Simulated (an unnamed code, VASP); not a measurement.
**Al3O4: VASP beside the unnamed code**

```xyz
7
Lattice="1.4544 0.8397 10.4998 -1.4544 0.8397 10.4998 0.0000 -1.6794 10.4998" Properties=species:S:1:pos:R:3 pbc="T T T"
Al    0.0000    0.0000    0.0000
Al    0.0000    0.0000   18.1691
Al    0.0000    0.0000   13.3301
O     0.0000    0.0000   27.9976
O     0.0000    0.0000    3.5017
O     0.0000    0.0000   22.4577
O     0.0000    0.0000    9.0415
```

Alike in both runs: functional PBE; k mesh 6 × 6 × 6; occupations gaussian, width 0.1 eV; no spin polarisation.

The unnamed code relaxed the structure, and its values are those at the end. VASP's run is a single point on that final structure, the one shown.

```csv
,VASP,unnamed code
version,VASP 6.6.1,unnamed code
potentials or method,"VASP PAW PBE potentials, release 64 (Al, O)","scalar-relativistic, plane waves, PAW"
plane-wave cutoff (eV),520,420
valence electrons in the cell,33,33
```

```csv
,VASP,unnamed code,unnamed code less VASP
gap on the k mesh at the Fermi level (eV),none,none,-
pressure (GPa),0.0,0.0,0.00
rms of the force components (eV/Å),0.007,0.007,+0.0001
```

A gap of «none» marks a metal or a gap that the smearing closes. The functional is the same, so the differences come from potentials, cutoffs and numerics.

The k mesh is coarse, so the values compare programs but aren't converged.

Cost of the runs:

- unnamed code: 29 s of wall time on 1 thread of an Intel Xeon 6975P-C (Granite Rapids), started by `dft run input.yaml --threads 1 --pin off --max-ram 2560MiB --backend cpu --events-out ev --progress --plain --runs-dir out`.

Each time is that of a single run on a shared host, so it is rough. The unnamed code's time covers its whole relaxation, of 16 steps. The unnamed code was a development build. These times show the scale of the cost.
